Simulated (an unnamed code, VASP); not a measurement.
**Al4Ir: VASP beside the unnamed code**

INCAR

```
ALGO = Fast
EDIFF = 1E-7
EDIFFG = -0.04
ENCUT = 600
GGA = PE
IBRION = 2
ISIF = 3
ISMEAR = 0
LASPH = True
LCHARG = False
LREAL = False
LWAVE = False
NELM = 100
NSW = 90
PREC = Accurate
SIGMA = 0.1
```

Contents of KPOINTS:

```
k-points
0
Gamma
  3 3 4
```

POSCAR

```
Al4Ir
1.0
    6.0033349700      0.0000000000      0.0000000000
   -3.0016674800      5.1990405900      0.0000000000
    0.0000000000      0.0000000000      4.8787916800
Al Ir
8 2
Direct
    0.5235292700      0.4764707300      0.5812635400
    0.5235292700      0.0470585400      0.5812635400
    0.9529414600      0.4764707300      0.5812635400
    0.4764707300      0.5235292700      0.0812635400
    0.4764707300      0.9529414600      0.0812635400
    0.0470585400      0.5235292700      0.0812635400
    0.3333333300      0.6666666700      0.7562268800
    0.6666666700      0.3333333300      0.2562268800
    0.3333333300      0.6666666700      0.3314173000
    0.6666666700      0.3333333300      0.8314173000
```

Input for the unnamed code:

```yaml
crystal:
  lattice:
    - [6.00333497, 0.0, 0.0]
    - [-3.00166748, 5.19904059, 0.0]
    - [0.0, 0.0, 4.87879168]
  atoms:
    - { symbol: Al, position: [0.52352927, 0.47647073, 0.58126354] }
    - { symbol: Al, position: [0.52352927, 0.04705854, 0.58126354] }
    - { symbol: Al, position: [0.95294146, 0.47647073, 0.58126354] }
    - { symbol: Al, position: [0.47647073, 0.52352927, 0.08126354] }
    - { symbol: Al, position: [0.47647073, 0.95294146, 0.08126354] }
    - { symbol: Al, position: [0.04705854, 0.52352927, 0.08126354] }
    - { symbol: Al, position: [0.33333333, 0.66666667, 0.75622688] }
    - { symbol: Al, position: [0.66666667, 0.33333333, 0.25622688] }
    - { symbol: Ir, position: [0.33333333, 0.66666667, 0.3314173] }
    - { symbol: Ir, position: [0.66666667, 0.33333333, 0.8314173] }
basis:
  ecutwfc: 420
kpoints:
  mp_grid: { grid: [3, 3, 4] }
hamiltonian:
  xc: pbe
scf:
  occupations: { method: gaussian, width: 0.1 }
  lower_state_search: "off"
output:
  forces: true
  stress: true
  eigenvalues: true
relax:
  adjacent_minimum: "off"
  f_tol: 0.04
  max_steps: 70
  cell: { stress_tol: 0.4 }
```

Alike in both runs: task relaxation of cell and atoms; functional PBE; k mesh 3 × 3 × 4; occupations gaussian, width 0.1 eV; no spin polarisation.

|  | VASP | unnamed code |
| --- | --- | --- |
| version | VASP 6.6.1 | unnamed code |
| potentials or method | VASP PAW PBE potentials, release 64 (Al, Ir), cutoff 600 eV | scalar-relativistic, plane waves, PAW |
| valence electrons in the cell | 42 | 58 |

```tsv
	VASP	unnamed code	unnamed code less VASP
gap on the k mesh at the Fermi level, each at its own relaxed structure (eV)	none	none	-
relaxed volume (Å³/atom)	26.68	26.68	+0.003
relaxed cell length with the largest relative difference (Å)	5.268	5.263	-0.0049
```

A gap of «none» marks a metal or a gap that the smearing closes. VASP's potentials hold 42 valence electrons a cell and the unnamed code's 58, so a difference there can come from the potentials and not from the codes.

The k mesh is coarse, so the values compare programs but aren't converged. Spin-orbit coupling is off throughout. Noted on VASP's run: the volume moved by over 15 %.

Cost of the runs:

|  | VASP | unnamed code |
| --- | --- | --- |
| wall time | not given | 82 s |
| run on | 1 core | 1 thread |
| processor | AMD EPYC 7R43 (Zen 3) | Arm Neoverse V1 |
| launch command | `mpirun -np 1 vasp_std > vasp.out` | `dft run input.yaml --threads 1 --pin off --max-ram 2560MiB --backend cpu --events-out ev --progress --plain --runs-dir out` |

Each time is that of a single run on a shared host, so it is rough. The unnamed code's time covers its whole relaxation, of 11 steps. The unnamed code was a development build. These times show the scale of the cost.
